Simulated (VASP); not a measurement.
# TiAl3H in VASP: further runs

TiAl3H is run at these levels: LDA; tasks: single point.

All numbers are computed with VASP 6.6.1; they aren't measurements. Logs are shortened: lines on timing, memory, paths and dates and some standing lists are left out, and cuts for length are marked.

**1. The cell of the first run**

The cell holds a slab with vacuum, 10 atoms: a = 5.013 Å, b = 5.013 Å, c = 22.068 Å, α = 90.00°, β = 90.00°, γ = 64.41°.

**2. Single point, LDA**

INCAR reads:

```
PREC = Accurate
ENCUT = 520
EDIFF = 1E-7
ISMEAR = 0
SIGMA = 0.1
LREAL = F
LASPH = T
NELM = 100
ALGO = Normal
ISIF = 2
LWAVE = F
LCHARG = T
LDIPOL = T
IDIPOL = 3
DIPOL = 0.5 0.5 0.310
GGA = CA
LELF = T
LVHAR = T
LVACPOTAV = T
NBANDS = 33
```

KPOINTS reads:

```
Automatic mesh
0
Gamma
  6 6 1
```

POSCAR reads:

```
TiAl3H
1.0
    5.0133158832      0.0000000000      0.0000000000
    2.1650041019      4.5217356605      0.0000000000
    0.0000000000      0.0000000000     22.0677223531
Al Ti H
6 2 2
Direct
    0.5000000000      0.0000000000      0.1812602105
    0.0000000000      0.5000000000      0.1812602105
    0.0000000000      0.0000000000      0.2418017965
    0.0000000000      0.5000000000      0.3061179612
    0.5000000000      0.0000000000      0.3061179612
    0.5000000000      0.5000000000      0.3655892631
    0.5000000000      0.5000000000      0.2418017965
    0.0000000000      0.0000000000      0.3624433202
    0.0000000000     -0.0648273533      0.4584851210
    0.0000000000      0.0648273533      0.4584851210
```

Potentials or basis: VASP PAW LDA potentials, release 64 (Al, Ti_sv, H).

Started as:

```console
cat potpaw_LDA.64/Al/POTCAR potpaw_LDA.64/Ti_sv/POTCAR potpaw_LDA.64/H/POTCAR > POTCAR
mpirun -np 1 vasp_std > vasp.out
```

OUTCAR:

```text
PREC = Accurate
   ENCUT = 520
   EDIFF = 1E-7
   ISMEAR = 0
   LREAL = F
   LASPH = T
   NELM = 100
   ISIF = 2
   GGA = CA

 ion  position               nearest neighbor table
   1  0.500  0.000  0.181-   2 2.67   2 2.67   5 2.76   7 2.84   7 2.84   3 2.84   3 2.84
   2  0.000  0.500  0.181-   1 2.67   1 2.67   4 2.76   3 2.84   3 2.84   7 2.84   7 2.84
   3  0.000  0.000  0.242-   8 2.66   7 2.67   7 2.67   2 2.84   2 2.84   1 2.84   1 2.84   4 2.88
                             4 2.88   5 2.88   5 2.88
   4  0.000  0.500  0.306-   5 2.67   5 2.67   2 2.76   8 2.80   8 2.80   6 2.83   6 2.83   3 2.88
                             3 2.88   7 2.88   7 2.88
   5  0.500  0.000  0.306-   4 2.67   4 2.67   1 2.76   8 2.80   8 2.80   6 2.83   6 2.83   7 2.88
                             7 2.88   3 2.88   3 2.88
   6  0.500  0.500  0.366-   8 2.67   8 2.67   7 2.73   5 2.83   5 2.83   4 2.83   4 2.83
   7  0.500  0.500  0.242-   3 2.67   3 2.67   6 2.73   1 2.84   1 2.84   2 2.84   2 2.84   5 2.88
                             5 2.88   4 2.88   4 2.88
   8  0.000  0.000  0.362-   3 2.66   6 2.67   6 2.67   4 2.80   4 2.80   5 2.80   5 2.80
   9  0.000  0.935  0.458-  10 0.65
  10  0.000  0.065  0.458-   9 0.65

  LATTYP: Found a base centered orthorhombic cell.
 ALAT       =     5.3440596354
 B/A-ratio  =     1.5875142919
 C/A-ratio  =     4.1293929819

  Lattice vectors:

 A1 = (  -2.1650041019,  -4.5217356605,   0.0000000000)
 A2 = (   5.0133158832,   0.0000000000,   0.0000000000)
 A3 = (   0.0000000000,   0.0000000000,  22.0677223531)

Analysis of symmetry for initial positions (statically):
=====================================================================
 Subroutine PRICEL returns:
 Original cell was already a primitive cell.

 Routine SETGRP: Setting up the symmetry group for a
 base centered orthorhombic supercell.

 Subroutine GETGRP returns: Found  2 space group operations
 (whereof  2 operations were pure point group operations)
 out of a pool of  8 trial point group operations.

The static configuration has the point symmetry C_2 .

Analysis of symmetry for dynamics (positions and initial velocities):
=====================================================================
 Subroutine PRICEL returns:
 Original cell was already a primitive cell.

 Routine SETGRP: Setting up the symmetry group for a
 base centered orthorhombic supercell.

 Subroutine GETGRP returns: Found  2 space group operations
 (whereof  2 operations were pure point group operations)
 out of a pool of  8 trial point group operations.

The dynamic configuration has the point symmetry C_2 .

 Subroutine INISYM returns: Found  2 space group operations
 (whereof  2 operations are pure point group operations),
 and found     1 'primitive' translations

----------------------------------------------------------------------------------------

                                     Primitive cell

  volume of cell :     500.2508

  direct lattice vectors                    reciprocal lattice vectors
     5.013315883  0.000000000  0.000000000     0.199468779 -0.095505522  0.000000000
     2.165004102  4.521735661  0.000000000     0.000000000  0.221154016  0.000000000
     0.000000000  0.000000000 22.067722353     0.000000000  0.000000000  0.045315053

  length of vectors
     5.013315883  5.013315883 22.067722353     0.221154016  0.221154016  0.045315053

  position of ions in fractional coordinates (direct lattice)
     0.500000000  0.000000000  0.181260210
     0.000000000  0.500000000  0.181260210
     0.000000000  0.000000000  0.241801796
     0.000000000  0.500000000  0.306117961
     0.500000000  0.000000000  0.306117961
     0.500000000  0.500000000  0.365589263
     0.500000000  0.500000000  0.241801796
     0.000000000  0.000000000  0.362443320
     0.000000000  0.935172647  0.458485121
     0.000000000  0.064827353  0.458485121

  ion indices of the primitive-cell ions
   primitive index   ion index
                 1           1
                 2           2
                 3           3
                 4           4
                 5           5
                 6           6
                 7           7
                 8           8
                 9           9
                10          10

----------------------------------------------------------------------------------------

 KPOINTS: Automatic mesh

Automatic generation of k-mesh.
 Grid dimensions read from file:
 generate k-points for:    6    6    1

 Generating k-lattice:

  Cartesian coordinates                     Fractional coordinates (reciprocal lattice)
     0.033244797 -0.015917587  0.000000000     0.166666667  0.000000000  0.000000000
     0.000000000  0.036859003  0.000000000     0.000000000  0.166666667  0.000000000
     0.000000000  0.000000000  0.045315053     0.000000000  0.000000000  1.000000000

  Length of vectors
     0.036859003  0.036859003  0.045315053

  Shift w.r.t. Gamma in fractional coordinates (k-lattice)
     0.000000000  0.000000000  0.000000000

 Subroutine IBZKPT returns following result:
 ===========================================

 Found     20 irreducible k-points:

 Following reciprocal coordinates:
            Coordinates               Weight
  0.000000  0.000000  0.000000      1.000000
  0.166667  0.000000  0.000000      2.000000
  0.000000 -0.166667  0.000000      2.000000
  0.333333 -0.000000  0.000000      2.000000
  0.000000 -0.333333  0.000000      2.000000
  0.500000  0.000000  0.000000      1.000000
[... 12 lines left out ...]
 -0.333333  0.333333  0.000000      2.000000
  0.500000  0.500000  0.000000      1.000000
   k-points           NKPTS =     20   k-points in BZ     NKDIM =     20   number of bands    NBANDS=     33
   number of dos      NEDOS =    301   number of ions     NIONS =     10
   total plane-waves  NPLWV = 268800
   dimension x,y,z NGX =    40 NGY =   40 NGZ =  168
   dimension x,y,z NGXF=    80 NGYF=   80 NGZF=  336
   ions per type =               6   2   2
   NGX,Y,Z   is equivalent  to a cutoff of  13.26, 13.26, 12.66 a.u.
   NGXF,Y,Z  is equivalent  to a cutoff of  26.53, 26.53, 25.31 a.u.
 SYSTEM =  unknown system
   PREC   = accura    normal or accurate (medium, high low for compatibility)
   ISTART =      0    job   : 0-new  1-cont  2-samecut
   ICHARG =      2    charge: 1-file 2-atom 10-const
   ISPIN  =      1    spin polarized calculation?
   LNONCOLLINEAR =      F non collinear calculations
   LSORBIT =      F    spin-orbit coupling
   LASPH  =      T    aspherical Exc in radial PAW
   ENCUT  =  520.0 eV  38.22 Ry    6.18 a.u.   9.32  9.32 41.03*2*pi/ulx,y,z
   NELM   =    100;   NELMIN=  2; NELMDL= -5     # of ELM steps
   EDIFF  = 0.1E-06   stopping-criterion for ELM
   LREAL  =      F    real-space projection
   EDIFFG = 0.1E-05   stopping-criterion for IOM
   NSW    =      0    number of steps for IOM
   IBRION =     -1    ionic relax: 0-MD 1-quasi-New 2-CG
   NFREE  =      0    steps in history (QN), initial steepest desc. (CG)
   ISIF   =      2    stress and relaxation
   ISYM   =      2    0-nonsym 1-usesym 2-fastsym
   POTIM  = 0.5000    time-step for ionic-motion
   TEBEG  =    0.0;   TEEND  =   0.0 temperature during run
   PSTRESS=    0.0 pullay stress
   NELECT =      44.0000    total number of electrons
   NUPDOWN=      -1.0000    fix difference up-down
   EMIN   =  10.00;   EMAX   =-10.00  energy-range for DOS
   EFERMI =   0.00;   METHOD = LEGACY
   ISMEAR =     0;   SIGMA  =   0.10  broadening in eV -4-tet -1-fermi 0-gaus
   EFERMI_NEDOS =   21; number of points for ismear=-14 and -15
   IALGO  =     38    algorithm
   IMIX   =      4    mixing-type and parameters
     AMIX     =   0.40;   BMIX     =  1.00
     AMIX_MAG =   1.60;   BMIX_MAG =  1.00
  volume/ion in A,a.u.               =      50.03       337.59
  Fermi-wavevector in a.u.,A,eV,Ry     =   0.728053  1.375821  7.211925  0.530062
  Thomas-Fermi vector in A             =   1.819430
   LORBIT       =      0    0 simple, 1 ext, 2 COOP (PROOUT), +10 PAW based schemes
   GGA     = CA    functional components
   LHFCALC =     F    Hartree Fock is set to
   AEXX    =    0.0000 exact exchange contribution
   IVDW    =     0    specifies the selected vdW correction
   LEPSILON=     F    determine dielectric tensor
   LRPA    =     F    only Hartree local field effects (RPA)
 non-spin polarized calculation
 Gauss-broadening in eV      SIGMA  =   0.10
  energy-cutoff  :      520.00
  volume of cell :      500.25
 maximum number of plane-waves:     13496
 NGX is ok and might be reduce to    40

 dipolmoment           0.000000      0.000000      0.179682 electrons x Angstroem

 number of electron      44.0000003 magnetization

 dipolmoment           0.000000      0.000000     -0.100048 electrons x Angstroem

 Free energy of the ion-electron system (eV)
  ---------------------------------------------------
  ext. energy  EPLUGINS =         0.00000000
  ---------------------------------------------------
  free energy    TOTEN  =       -46.50870002 eV

  energy without entropy =      -46.47196378  energy(sigma->0) =      -46.49033190

 E-fermi :  -0.8651     XC(G=0):  -3.8950

 val. band max:       -0.8740324172   @ k =  -0.3333   0.5000   0.0000
 cond. band min:      -0.8612208658   @ k =   0.5000   0.3333   0.0000
 fundamental gap:      0.0128115515
 Fermi energy:        -0.8651410044

 k-point     1 :       0.0000    0.0000    0.0000
  band No.  band energies     occupation
      1     -56.9599      2.00000
      2     -56.6304      2.00000
      3     -33.7515      2.00000
      4     -33.6542      2.00000
      5     -33.5094      2.00000
      6     -33.3862      2.00000
[... 25 lines left out ...]
     32       2.0054      0.00000
     33       2.1211      0.00000
[... 653 lines left out ...]
      3     -33.7513      2.00000
      4     -33.6555      2.00000
      5     -33.5099      2.00000
      6     -33.3859      2.00000
[... 25 lines left out ...]
     32       2.4677      0.00000
     33       2.7212      0.00000

------------------------ aborting loop because EDIFF is reached ----------------------------------------

  FORCE on cell =-STRESS in cart. coord.  units (eV):
  Direction    XX          YY          ZZ          XY          YZ          ZX
  --------------------------------------------------------------------------------------
  -------------------------------------------------------------------------------------
  Total       -4.9290778     -0.8599847     -2.0866486      0.2708325      0.0000000      0.0000000
  in kB      -15.7865962     -2.7543146     -6.6830106      0.8674085      0.0000000      0.0000000
  external PRESSURE =      -8.4079738 kB  Pullay stress =       0.0000000 kB

 VOLUME and BASIS-vectors are now :
 -----------------------------------------------------------------------------
  energy-cutoff  :      520.00
  volume of cell :      500.25
      direct lattice vectors                 reciprocal lattice vectors
     5.013315883  0.000000000  0.000000000     0.199468779 -0.095505522  0.000000000
     2.165004102  4.521735661  0.000000000     0.000000000  0.221154016  0.000000000
     0.000000000  0.000000000 22.067722353     0.000000000  0.000000000  0.045315053

 POSITION                                       TOTAL-FORCE (eV/Angst)
 -----------------------------------------------------------------------------------
      2.50666      0.00000      4.00000         0.000000      0.000000      0.566012
      1.08250      2.26087      4.00000         0.000000      0.000000      0.564950
      0.00000      0.00000      5.33601         0.000000      0.000000     -0.748500
      1.08250      2.26087      6.75533         0.000000      0.000000      0.032644
      2.50666      0.00000      6.75533         0.000000      0.000000     -0.001735
      3.58916      2.26087      8.06772        -0.000000      0.000000      0.016009
      3.58916      2.26087      5.33601        -0.000000      0.000000     -0.461409
      0.00000      0.00000      7.99830         0.000000      0.000000      0.365180
      2.02465      4.22860     10.11772        -2.581280     -5.827194     -0.166575
      0.14035      0.29313     10.11772         2.581280      5.827194     -0.166575
 -----------------------------------------------------------------------------------
    total drift:                                0.000000      0.000000      0.000046

  FREE ENERGIE OF THE ION-ELECTRON SYSTEM (eV)
  ---------------------------------------------------
  free  energy   TOTEN  =       -46.5087000197 eV

  energy  without entropy=      -46.4719637804  energy(sigma->0) =      -46.49033190

 vacuum level on the upper side and lower side of the slab         2.759         3.558
```

Wall time 6.1 min (1 thread of Intel Xeon 6975P-C (Granite Rapids), shared host); peak memory 0.61 GiB.

What came out:

| Property | Result |
| --- | --- |
| Free energy | -46.5087 eV |
| Largest force | 6.375 eV/Å |
| Band gap on the k mesh | zero (bands 22 and 23 overlap by 0.27 eV) |

Forces on the atoms (eV/Å):
```
Al   0.000  0.000  0.566
Al   0.000  0.000  0.565
Al   0.000  0.000 -0.749
Al   0.000  0.000  0.033
Al   0.000  0.000 -0.002
Al   0.000  0.000  0.016
Ti   0.000  0.000 -0.461
Ti   0.000  0.000  0.365
H   -2.581 -5.827 -0.167
H    2.581  5.827 -0.167
```

Levels at points of the mesh, in eV from the Fermi level:
```csv
k point,band 18,band 19,band 20,band 21,band 22,band 23,band 24,band 25,band 26,band 27
"(0.00, 0.00, 0.00)",-1.08,-1.08,-1.04,-0.74,-0.36,-0.11,0.55,0.70,1.64,1.75
"(0.50, 0.00, 0.00)",-1.42,-0.66,-0.56,-0.19,-0.07,0.29,0.63,0.85,1.15,1.68
"(0.00, 0.50, 0.00)",-1.42,-0.70,-0.56,-0.19,-0.07,0.29,0.70,0.85,1.14,1.68
"(0.50, 0.50, 0.00)",-1.85,-0.70,-0.36,-0.03,0.10,0.25,0.57,0.71,0.87,1.41
```

**3. Single point, LDA**

INCAR reads:

```
SYSTEM = TiAl3H
PREC     = Accurate       ! precision mode
ENCUT    = 520            ! plane-wave cutoff, eV
EDIFF    = 1E-6           ! SCF threshold, eV
ISMEAR   = 0              ! smearing method
SIGMA    = 0.1            ! smearing width, eV
LREAL    = .False.        ! projectors in reciprocal space
LASPH    = .True.         ! aspherical terms in the spheres
NELM     = 80             ! most SCF steps
ALGO     = Normal         ! electronic algorithm
ISIF     = 2              ! what is computed and relaxed
LWAVE    = .False.        ! write WAVECAR
LCHARG   = .False.        ! write CHGCAR
LDIPOL   = .True.       
IDIPOL   = 3            
DIPOL    = 0.5 0.5 0.319
GGA      = CA             ! functional
NBANDS   = 33             ! bands
```

KPOINTS reads:

```
Automatic mesh
0
Gamma
  6 6 1
  0 0 0
```

Changes to POSCAR since step 2:

```diff
@@ -16,3 +16,3 @@
     0.0000000000      0.0000000000      0.3624433202
-    0.0000000000     -0.0648273533      0.4584851210
-    0.0000000000      0.0648273533      0.4584851210
+    0.0000000000     -0.0648273533      0.5015344210
+    0.0000000000      0.0648273533      0.5015344210
```

Potentials or basis: VASP PAW LDA potentials, release 64 (Al, Ti_sv, H).

Started as:

```console
cat potpaw_LDA.64/Al/POTCAR potpaw_LDA.64/Ti_sv/POTCAR potpaw_LDA.64/H/POTCAR > POTCAR
mpirun -np 1 vasp_std > vasp.out
```

OUTCAR:

```text
SYSTEM = TiAl3H
   PREC = Accurate
   ENCUT = 520
   EDIFF = 1E-6
   ISMEAR = 0
   LREAL = .False.
   LASPH = .True.
   NELM = 80
   ISIF = 2
   GGA = CA

 ion  position               nearest neighbor table
   1  0.500  0.000  0.181-   2 2.67   2 2.67   5 2.76   7 2.84   7 2.84   3 2.84   3 2.84
   2  0.000  0.500  0.181-   1 2.67   1 2.67   4 2.76   3 2.84   3 2.84   7 2.84   7 2.84
   3  0.000  0.000  0.242-   8 2.66   7 2.67   7 2.67   2 2.84   2 2.84   1 2.84   1 2.84   4 2.88
                             4 2.88   5 2.88   5 2.88
   4  0.000  0.500  0.306-   5 2.67   5 2.67   2 2.76   8 2.80   8 2.80   6 2.83   6 2.83   3 2.88
                             3 2.88   7 2.88   7 2.88
   5  0.500  0.000  0.306-   4 2.67   4 2.67   1 2.76   8 2.80   8 2.80   6 2.83   6 2.83   7 2.88
                             7 2.88   3 2.88   3 2.88
   6  0.500  0.500  0.366-   8 2.67   8 2.67   7 2.73   5 2.83   5 2.83   4 2.83   4 2.83
   7  0.500  0.500  0.242-   3 2.67   3 2.67   6 2.73   1 2.84   1 2.84   2 2.84   2 2.84   5 2.88
                             5 2.88   4 2.88   4 2.88
   8  0.000  0.000  0.362-   3 2.66   6 2.67   6 2.67   4 2.80   4 2.80   5 2.80   5 2.80
   9  0.000  0.935  0.502-  10 0.65
  10  0.000  0.065  0.502-   9 0.65

  LATTYP: Found a base centered orthorhombic cell.
 ALAT       =     5.3440596354
[... 929 lines left out ...]

  FORCE on cell =-STRESS in cart. coord.  units (eV):
  Direction    XX          YY          ZZ          XY          YZ          ZX
  --------------------------------------------------------------------------------------
  -------------------------------------------------------------------------------------
  Total       -4.8809219     -1.1287900     -2.0684037      0.0146363      0.0000000      0.0000000
  in kB      -15.6323651     -3.6152305     -6.6245768      0.0468763      0.0000000      0.0000000
  external PRESSURE =      -8.6240575 kB  Pullay stress =       0.0000000 kB

 VOLUME and BASIS-vectors are now :
 -----------------------------------------------------------------------------
  energy-cutoff  :      520.00
  volume of cell :      500.25
      direct lattice vectors                 reciprocal lattice vectors
     5.013315883  0.000000000  0.000000000     0.199468779 -0.095505522  0.000000000
     2.165004102  4.521735661  0.000000000     0.000000000  0.221154016  0.000000000
     0.000000000  0.000000000 22.067722353     0.000000000  0.000000000  0.045315053

 POSITION                                       TOTAL-FORCE (eV/Angst)
 -----------------------------------------------------------------------------------
      2.50666      0.00000      4.00000         0.000000      0.000000      0.580267
      1.08250      2.26087      4.00000         0.000000      0.000000      0.579921
      0.00000      0.00000      5.33601         0.000000      0.000000     -0.679425
      1.08250      2.26087      6.75533         0.000000      0.000000      0.021951
      2.50666      0.00000      6.75533         0.000000      0.000000      0.017239
      3.58916      2.26087      8.06772         0.000000      0.000000     -0.039976
      3.58916      2.26087      5.33601        -0.000000      0.000000     -0.523028
      0.00000      0.00000      7.99830         0.000000      0.000000      0.217482
      2.02465      4.22860     11.06772        -2.454467     -5.190113     -0.087216
      0.14035      0.29313     11.06772         2.454467      5.190113     -0.087216
 -----------------------------------------------------------------------------------
    total drift:                                0.000000      0.000000      0.000006

  FREE ENERGIE OF THE ION-ELECTRON SYSTEM (eV)
  ---------------------------------------------------
  free  energy   TOTEN  =       -46.1763621120 eV

  energy  without entropy=      -46.1377880058  energy(sigma->0) =      -46.15707506

 vacuum level on the upper side and lower side of the slab         2.937         3.435
```

It took 5.9 min on 1 thread of Intel Xeon 6975P-C (Granite Rapids), shared host; peak memory 0.61 GiB.

Results:

| Quantity | Value |
| --- | --- |
| Free energy | -46.1764 eV |
| Largest force | 5.742 eV/Å |
| Band gap on the k mesh | zero (bands 22 and 23 overlap by 0.33 eV) |

Forces on the atoms (eV/Å):
```
Al   0.000  0.000  0.580
Al   0.000  0.000  0.580
Al   0.000  0.000 -0.679
Al   0.000  0.000  0.022
Al   0.000  0.000  0.017
Al   0.000  0.000 -0.040
Ti   0.000  0.000 -0.523
Ti   0.000  0.000  0.217
H   -2.454 -5.190 -0.087
H    2.454  5.190 -0.087
```

The gap in the log of VASP goes by the Fermi energy; the results here count the filled bands.